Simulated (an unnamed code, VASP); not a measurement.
## Two plane-wave programs on MoH4

INCAR

```
SYSTEM = MoH4
  PREC = Accurate
  ENCUT = 910
  EDIFF = 1E-7
  ISMEAR = 0
  SIGMA = 0.1
  LREAL = .FALSE.
  LASPH = .TRUE.
  NELM = 120
  ALGO = Normal
  ISIF = 3
  LWAVE = .FALSE.
  LCHARG = .FALSE.
  GGA = PE
  IBRION = 2
  NSW = 90
  EDIFFG = -0.04
  GGA_COMPAT = .FALSE.
  NELMIN = 4
```

KPOINTS

```
regular mesh
0
G
  6 6 4
  0 0 0
```

POSCAR

```
MoH4
1.0
    2.9696202500      0.0000000000      0.0000000000
   -1.4848101300      2.5717665800      0.0000000000
    0.0000000000      0.0000000000      6.4143797500
H Mo
4 1
Direct
    0.3333333300      0.6666666700      0.2500000000
    0.3333333300      0.6666666700      0.7500000000
    0.6666666700      0.3333333300      0.2500000000
    0.6666666700      0.3333333300      0.7500000000
    0.0000000000      0.0000000000      0.0000000000
```

Input for the unnamed code:

```yaml
crystal:
  lattice:
    - [2.96962025, 0.0, 0.0]
    - [-1.48481013, 2.57176658, 0.0]
    - [0.0, 0.0, 6.41437975]
  atoms:
    - { symbol: H, position: [0.33333333, 0.66666667, 0.25] }
    - { symbol: H, position: [0.33333333, 0.66666667, 0.75] }
    - { symbol: H, position: [0.66666667, 0.33333333, 0.25] }
    - { symbol: H, position: [0.66666667, 0.33333333, 0.75] }
    - { symbol: Mo, position: [0.0, 0.0, 0.0] }
basis:
  ecutwfc: 420
kpoints:
  mp_grid: { grid: [6, 6, 4] }
hamiltonian:
  xc: pbe
scf:
  occupations: { method: gaussian, width: 0.1 }
  lower_state_search: "off"
output:
  forces: true
  stress: true
  eigenvalues: true
relax:
  adjacent_minimum: "off"
  f_tol: 0.04
  max_steps: 70
  cell: { stress_tol: 0.4 }
```

Change from the starting cell: ordered vacancies on the cation sites of aluminium diboride (P6/mmm, No. 191).

Alike in both runs: task relaxation of cell and atoms; functional PBE; k mesh 6 × 6 × 4; occupations gaussian, width 0.1 eV; no spin polarisation.

|  | VASP | unnamed code |
| --- | --- | --- |
| version | VASP 6.6.1 | unnamed code |
| potentials or method | VASP PAW PBE potentials, release 64 (H_h, Mo_sv), cutoff 910 eV | scalar-relativistic, plane waves, PAW |
| valence electrons in the cell | 18 | 18 |

VASP gave:

- gap on the k mesh at the Fermi level, each at its own relaxed structure (eV): none
- relaxed volume (Å³/atom): 7.26
- relaxed cell length with the largest relative difference (Å): 5.147

Problem. Estimate the unnamed code's values.

Solution. gap on the k mesh at the Fermi level, each at its own relaxed structure (eV): none; relaxed volume (Å³/atom): 8.02; relaxed cell length with the largest relative difference (Å): 5.697.

A gap of «none» marks a metal or a gap that the smearing closes. One of these differences is far larger than is usual between the two programs; its cause wasn't traced.

The k mesh is coarse, so the values compare programs but aren't converged. Noted on VASP's run: the volume moved by over 15 %.

Time and hardware:

- unnamed code: 5.2 s of wall time on 1 thread of an Intel Xeon Platinum 8488C (Sapphire Rapids), started by `dft run input.yaml --threads 1 --pin off --max-ram 2048MiB --backend cpu --events-out ev --progress --plain --runs-dir out`.

Each run was timed once on a host shared with other jobs, which can slow it. The unnamed code's time covers its whole relaxation, of 7 steps. The unnamed code was a development build. These times show the scale of the cost.
